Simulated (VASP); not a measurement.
Write the native input for VASP 6.6.1 that does the following.

- Task: single point
- Functional: PBE
- Potentials or basis: VASP PAW PBE potentials, release 64 (W_sv, Ge_d)
- Cutoff: 500 eV
- k mesh: 12 × 12 × 12
- Occupations: fermi-dirac, width 0.08 eV
- Spin: no spin polarisation
- Dipole correction: no
- Further INCAR settings: ALGO = Normal; EDIFF = 1e-06; NBANDS = 21

The structure of GeW (zincblende type) lies in POSCAR:

```
GeW
1.0
    0.0000000000      2.4714338683      2.4714338683
    2.4714338683      0.0000000000      2.4714338683
    2.4714338683      2.4714338683      0.0000000000
W Ge
1 1
Direct
    0.0000000000      0.0000000000      0.0000000000
    0.2500000000      0.2500000000      0.2500000000
```

One way to write it, as run:

INCAR

```
SYSTEM = GeW
PREC = Accurate ; ENCUT = 500
EDIFF = 1E-6 ; ISMEAR = -1
SIGMA = 0.08 ; LREAL = .False.
LASPH = .True. ; NELM = 120
ALGO = Normal ; ISIF = 2
LWAVE = .False. ; LCHARG = .True.
GGA = PE ; LELF = .True.
LVHAR = .True. ; NBANDS = 21
GGA_COMPAT = .False.
```

KPOINTS

```
Automatic mesh
0
Gamma
  12 12 12
  0 0 0
```

Potentials or basis: VASP PAW PBE potentials, release 64 (W_sv, Ge_d).

Run with:

```bash
$ cat potpaw_PBE.64/W_sv/POTCAR potpaw_PBE.64/Ge_d/POTCAR > POTCAR
$ mpirun -np 1 vasp_std > vasp.out
```

Results of the run:

- Pressure: 112.4 GPa
- Band gap on the k mesh: zero (bands 14 and 15 overlap by 1.01 eV)

Caveat: the cell stands under pressure; spin-orbit coupling is left out, which moves the levels of the heavy elements.

Run time: 70 s on 1 thread of Intel Xeon 8481C, with other jobs on the host, peak memory 0.18 GiB.
